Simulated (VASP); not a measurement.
# K2TaNbO6 (an interface model) in VASP: notebook

Runs on K2TaNbO6 (an interface model). Level: PBEsol. Tasks: single point.

Everything below comes from runs of VASP 6.6.1. Logs are shortened: lines on timing, memory, paths and dates and some standing lists are left out, and cuts for length are marked.

### Step 1. The cell of the first run

The cell holds layers of an interface, 10 atoms: a = 3.985 Å, b = 3.985 Å, c = 7.974 Å, α = 90.00°, β = 90.00°, γ = 90.00°.

### Step 2. Single point, PBEsol

File INCAR:

```
ALGO = Normal ; EDIFF = 1E-6
ENCUT = 520 ; GGA = PS
GGA_COMPAT = F ; ISIF = 2
ISMEAR = -1 ; LASPH = T
LCHARG = F ; LREAL = F
LWAVE = F ; NBANDS = 50
NELM = 120 ; PREC = Accurate
SIGMA = 0.05
```

File KPOINTS:

```
k-points
0
Gamma
  5 5 2
```

File POSCAR:

```
K2TaNbO6
1.0
    3.9854390000      0.0000000000      0.0000000000
    0.0000000000      3.9854390000      0.0000000000
    0.0000000000      0.0000000000      7.9739814674
K Ta Nb O
2 1 1 6
Direct
    0.0000000000      0.0000000000      0.9988690000
    0.0000000000      0.0000000000      0.5010170000
    0.5000000000      0.5000000000      0.2499430000
    0.5000000000      0.5000000000      0.7499430000
    0.5000000000      0.5000000000      0.9998990000
    0.5000000000      0.5000000000      0.4999870000
    0.0000000000      0.5000000000      0.2499430000
    0.0000000000      0.5000000000      0.7499430000
    0.5000000000      0.0000000000      0.2499430000
    0.5000000000      0.0000000000      0.7499430000
```

Potentials or basis: VASP PAW PBE potentials, release 64 (K_sv, Ta_pv, Nb_sv, O).

The run is started by

```
cat potpaw_PBE.64/K_sv/POTCAR potpaw_PBE.64/Ta_pv/POTCAR potpaw_PBE.64/Nb_sv/POTCAR potpaw_PBE.64/O/POTCAR > POTCAR
mpirun -np 1 vasp_std > vasp.out
```

OUTCAR:

```text
EDIFF = 1E-6
   ENCUT = 520
   GGA = PS
   ISIF = 2
   ISMEAR = -1
   LASPH = T
   LREAL = F
   NELM = 120
   PREC = Accurate

 ion  position               nearest neighbor table
   1  0.000  0.000  0.999-   8 2.81  10 2.81   8 2.81  10 2.81   5 2.82   5 2.82   5 2.82   5 2.82
                             9 2.82   9 2.82   7 2.82   7 2.82   3 3.46   3 3.46   3 3.46   3 3.46
   2  0.000  0.000  0.501-   8 2.81  10 2.81   8 2.81  10 2.81   6 2.82   6 2.82   6 2.82   6 2.82
                             9 2.82   9 2.82   7 2.82   7 2.82   3 3.46   3 3.46   3 3.46   3 3.46
   3  0.500  0.500  0.250-   7 1.99   9 1.99   9 1.99   7 1.99   6 1.99   5 1.99   2 3.46   2 3.46
                             2 3.46   2 3.46   1 3.46   1 3.46   1 3.46   1 3.46
   4  0.500  0.500  0.750-   8 1.99  10 1.99  10 1.99   8 1.99   5 1.99   6 1.99
   5  0.500  0.500  1.000-   4 1.99   3 1.99   1 2.82   1 2.82   1 2.82   1 2.82
   6  0.500  0.500  0.500-   4 1.99   3 1.99   2 2.82   2 2.82   2 2.82   2 2.82
   7  0.000  0.500  0.250-   3 1.99   3 1.99   2 2.82   2 2.82   1 2.82   1 2.82
   8  0.000  0.500  0.750-   4 1.99   4 1.99   1 2.81   1 2.81   2 2.81   2 2.81
   9  0.500  0.000  0.250-   3 1.99   3 1.99   2 2.82   2 2.82   1 2.82   1 2.82
  10  0.500  0.000  0.750-   4 1.99   4 1.99   1 2.81   1 2.81   2 2.81   2 2.81

  LATTYP: Found a simple tetragonal cell.
 ALAT       =     3.9854390000
 C/A-ratio  =     2.0007787015

  Lattice vectors:

 A1 = (   3.9854390000,   0.0000000000,   0.0000000000)
 A2 = (   0.0000000000,   3.9854390000,   0.0000000000)
 A3 = (   0.0000000000,   0.0000000000,   7.9739814674)

Analysis of symmetry for initial positions (statically):
=====================================================================
 Subroutine PRICEL returns:
 Original cell was already a primitive cell.

 Routine SETGRP: Setting up the symmetry group for a
 simple tetragonal supercell.

 Subroutine GETGRP returns: Found 16 space group operations
 (whereof  8 operations were pure point group operations)
 out of a pool of 16 trial point group operations.

The static configuration has the point symmetry C_4v.
 The point group associated with its full space group is D_4h.

Analysis of symmetry for dynamics (positions and initial velocities):
=====================================================================
 Subroutine PRICEL returns:
 Original cell was already a primitive cell.

 Routine SETGRP: Setting up the symmetry group for a
 simple tetragonal supercell.

 Subroutine GETGRP returns: Found 16 space group operations
 (whereof  8 operations were pure point group operations)
 out of a pool of 16 trial point group operations.

The dynamic configuration has the point symmetry C_4v.
 The point group associated with its full space group is D_4h.

 Subroutine INISYM returns: Found 16 space group operations
[... 114 lines left out ...]
   EFERMI =   0.00;   METHOD = LEGACY
   ISMEAR =    -1;   SIGMA  =   0.05  broadening in eV -4-tet -1-fermi 0-gaus
   EFERMI_NEDOS =   21; number of points for ismear=-14 and -15
   IALGO  =     38    algorithm
   IMIX   =      4    mixing-type and parameters
     AMIX     =   0.40;   BMIX     =  1.00
     AMIX_MAG =   1.60;   BMIX_MAG =  1.00
  volume/ion in A,a.u.               =      12.67        85.47
  Fermi-wavevector in a.u.,A,eV,Ry     =   1.392827  2.632061 26.394855  1.939967
  Thomas-Fermi vector in A             =   2.516532
   LORBIT       =      0    0 simple, 1 ext, 2 COOP (PROOUT), +10 PAW based schemes
   GGA     = PS    functional components
   LHFCALC =     F    Hartree Fock is set to
   AEXX    =    0.0000 exact exchange contribution
   IVDW    =     0    specifies the selected vdW correction
   LEPSILON=     F    determine dielectric tensor
   LRPA    =     F    only Hartree local field effects (RPA)
 non-spin polarized calculation
  energy-cutoff  :      520.00
  volume of cell :      126.66
 maximum number of plane-waves:      3431
 NGX is ok and might be reduce to    30

 number of electron      77.9999958 magnetization

 Free energy of the ion-electron system (eV)
  ---------------------------------------------------
  ext. energy  EPLUGINS =         0.00000000
  ---------------------------------------------------
  free energy    TOTEN  =       -83.59481963 eV

  energy without entropy =      -83.59481959  energy(sigma->0) =      -83.59481961

 E-fermi :   3.2736     XC(G=0): -11.1365

 val. band max:        2.4210467111   @ k =   0.4000   0.4000   0.0000
 cond. band min:       4.0357616080   @ k =   0.0000   0.0000   0.0000
 fundamental gap:      1.6147148969
 Fermi energy:         3.2736273157

 k-point     1 :       0.0000    0.0000    0.0000
  band No.  band energies     occupation
      1     -52.2775      2.00000
      2     -31.6361      2.00000
      3     -31.5873      2.00000
      4     -31.5873      2.00000
      5     -28.4642      2.00000
      6     -28.3913      2.00000
[... 625 lines left out ...]
     49      12.1684      0.00000
     50      12.4009      0.00000

------------------------ aborting loop because EDIFF is reached ----------------------------------------

  FORCE on cell =-STRESS in cart. coord.  units (eV):
  Direction    XX          YY          ZZ          XY          YZ          ZX
  --------------------------------------------------------------------------------------
  -------------------------------------------------------------------------------------
  Total        0.2865609      0.2865609      0.2476167      0.0000000      0.0000000      0.0000000
  in kB        3.6249329      3.6249329      3.1322976      0.0000000      0.0000000      0.0000000
  external PRESSURE =       3.4607211 kB  Pullay stress =       0.0000000 kB

 VOLUME and BASIS-vectors are now :
 -----------------------------------------------------------------------------
  energy-cutoff  :      520.00
  volume of cell :      126.66
      direct lattice vectors                 reciprocal lattice vectors
     3.985439000  0.000000000  0.000000000     0.250913387  0.000000000  0.000000000
     0.000000000  3.985439000  0.000000000     0.000000000  0.250913387  0.000000000
     0.000000000  0.000000000  7.973981467     0.000000000  0.000000000  0.125407866

 POSITION                                       TOTAL-FORCE (eV/Angst)
 -----------------------------------------------------------------------------------
      0.00000      0.00000      7.96496        -0.000000     -0.000000     -0.000686
      0.00000      0.00000      3.99510        -0.000000      0.000000      0.000686
      1.99272      1.99272      1.99304        -0.000000     -0.000000      0.000000
      1.99272      1.99272      5.98003        -0.000000     -0.000000      0.000000
      1.99272      1.99272      7.97318        -0.000000      0.000000     -0.082853
      1.99272      1.99272      3.98689        -0.000000      0.000000      0.082853
      0.00000      1.99272      1.99304        -0.000000     -0.000000     -0.000000
      0.00000      1.99272      5.98003         0.000000      0.000000     -0.000000
      1.99272      0.00000      1.99304        -0.000000     -0.000000      0.000000
      1.99272      0.00000      5.98003        -0.000000     -0.000000     -0.000000
 -----------------------------------------------------------------------------------
    total drift:                                0.000000      0.000000      0.000004

  FREE ENERGIE OF THE ION-ELECTRON SYSTEM (eV)
  ---------------------------------------------------
  free  energy   TOTEN  =       -83.5948196272 eV

  energy  without entropy=      -83.5948195944  energy(sigma->0) =      -83.59481961
```

Run time: 94 s. Hardware: 1 thread of Intel Xeon (Emerald Rapids), shared host; peak memory 0.26 GiB.

Results:

```
Free energy            : -83.5948 eV
Pressure               : 0.3 GPa
Largest force          : 0.083 eV/Å
Band gap on the k mesh : 1.61 eV (least direct gap 1.99 eV)
```

Forces on the atoms (eV/Å):
```
K    0.000  0.000 -0.001
K    0.000  0.000  0.001
Ta   0.000  0.000  0.000
Nb   0.000  0.000  0.000
O    0.000  0.000 -0.083
O    0.000  0.000  0.083
O    0.000  0.000  0.000
O    0.000  0.000  0.000
O    0.000  0.000  0.000
O    0.000  0.000  0.000
```

Levels at points of the mesh, in eV from the valence-band top:
| k point | band 36 | band 37 | band 38 | band 39 | band 40 | band 41 | band 42 | band 43 |
| --- | --- | --- | --- | --- | --- | --- | --- | --- |
| (0.00, 0.00, 0.00) | -0.80 | -0.58 | -0.58 | -0.58 | 1.61 | 1.82 | 1.82 | 2.23 |
| (0.00, 0.00, 0.50) | -0.74 | -0.74 | -0.74 | -0.74 | 1.62 | 2.22 | 3.05 | 3.05 |

Caveat: the PAW data sets were made with another functional, which shifts forces and pressure a little; spin-orbit coupling is left out, which moves the levels of the heavy elements.

### Step 3. Single point, PBEsol

File INCAR:

```
PREC = Accurate
ENCUT = 520
EDIFF = 1E-6
ISMEAR = -1
SIGMA = 0.05
LREAL = False
LASPH = True
NELM = 120
ALGO = Normal
ISIF = 2
LWAVE = False
LCHARG = False
GGA = PS
NBANDS = 50
GGA_COMPAT = False
```

File KPOINTS:

```
regular mesh
0
Gamma
  5 5 2
```

File POSCAR:

```
K2TaNbO6
1.0
    3.9854390000      0.0000000000      0.0000000000
    0.0000000000      3.9854390000      0.0000000000
    0.0000000000      0.0000000000      7.9727000000
K Ta Nb O
2 1 1 6
Direct
    0.0000000000      0.0000000000      0.0000000000
    0.0000000000      0.0000000000      0.4998860000
    0.5000000000      0.5000000000      0.2499430000
    0.5000000000      0.5000000000      0.7499430000
    0.5000000000      0.5000000000      0.0000000000
    0.5000000000      0.5000000000      0.4998860000
    0.0000000000      0.5000000000      0.2499430000
    0.0000000000      0.5000000000      0.7499430000
    0.5000000000      0.0000000000      0.2499430000
    0.5000000000      0.0000000000      0.7499430000
```

Potentials or basis: VASP PAW PBE potentials, release 64 (K_sv, Ta_pv, Nb_sv, O).

The run is started by

```
cat potpaw_PBE.64/K_sv/POTCAR potpaw_PBE.64/Ta_pv/POTCAR potpaw_PBE.64/Nb_sv/POTCAR potpaw_PBE.64/O/POTCAR > POTCAR
mpirun -np 1 vasp_std > vasp.out
```

Run time: 87 s. Hardware: 1 thread of Intel Xeon (Emerald Rapids), shared host; peak memory 0.26 GiB.

Results (log left out):

```
Free energy            : -83.5942 eV
Pressure               : 0.4 GPa
Largest force          : 0.084 eV/Å
Band gap on the k mesh : 1.63 eV (least direct gap 1.99 eV)
```

Forces on the atoms (eV/Å):
```
K    0.000  0.000 -0.047
K    0.000  0.000  0.047
Ta   0.000  0.000  0.000
Nb   0.000  0.000  0.000
O    0.000  0.000 -0.084
O    0.000  0.000  0.084
O    0.000  0.000  0.000
O    0.000  0.000  0.000
O    0.000  0.000  0.000
O    0.000  0.000  0.000
```

Levels at points of the mesh, in eV from the valence-band top:
| k point | band 35 | band 36 | band 37 | band 38 | band 39 | band 40 | band 41 | band 42 | band 43 | band 44 |
| --- | --- | --- | --- | --- | --- | --- | --- | --- | --- | --- |
| (0.00, 0.00, 0.00) | -0.80 | -0.80 | -0.58 | -0.58 | -0.58 | 1.63 | 1.82 | 1.82 | 2.22 | 4.70 |
| (0.00, 0.00, 0.50) | -1.27 | -0.75 | -0.75 | -0.73 | -0.73 | 1.63 | 2.21 | 3.05 | 3.05 | 3.66 |

Caveat: the PAW data sets were made with another functional, which shifts forces and pressure a little; spin-orbit coupling is left out, which moves the levels of the heavy elements.
